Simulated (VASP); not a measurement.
Here is a VASP 6.6.1 calculation.

INCAR

```
SYSTEM = Bi
ALGO = Normal
DIPOL = 0.5 0.5 0.500
EDIFF = 1E-6
ENCUT = 520
GGA = PE
IDIPOL = 3
ISIF = 2
ISMEAR = -1
KPAR = 2
LASPH = .TRUE.
LCHARG = .TRUE.
LDIPOL = .TRUE.
LREAL = .FALSE.
LVACPOTAV = .TRUE.
LVHAR = .TRUE.
LWAVE = .FALSE.
NBANDS = 38
NELM = 60
PREC = Accurate
SIGMA = 0.1
```

The input KPOINTS:

```
k-points
0
G
  12 8 1
  0 0 0
```

The input POSCAR:

```
Bi
1.0
    3.5538908624      0.0000000000      0.0000000000
    0.0000000000      5.0259606567      0.0000000000
    0.0000000000      0.0000000000     21.3308000000
Bi
4
Direct
    0.2500000000      0.2500000000      0.4007500368
    0.7500000000      0.7500000000      0.4487432120
    0.2500000000      0.2500000000      0.5512567878
    0.7500000000      0.7500000000      0.5992499629
```

Potentials or basis: VASP PAW PBE potentials, release 64 (Bi_d).

Command:

```bash
$ cat potpaw_PBE.64/Bi_d/POTCAR > POTCAR
$ mpirun -np 2 vasp_std > vasp.out
```

Question: What does it give for the band gap on the k mesh?

Answer: Zero (bands 30 and 31 overlap by 2.16 eV).

Question: Estimate the largest force.

Answer: 0.005 eV/Å.

Forces on the atoms (eV/Å):
```
Bi   0.000  0.000 -0.005
Bi   0.000  0.000  0.002
Bi   0.000  0.000 -0.002
Bi   0.000  0.000  0.005
```

Caveat: spin-orbit coupling is left out, which moves the levels of the heavy elements.

Timing: the PBE single point behind this (4 atoms in its input) took 3.9 min (wall time) on 2 MPI ranks of Intel Xeon Platinum 8488C (Sapphire Rapids). The host was shared, so the time is rough.
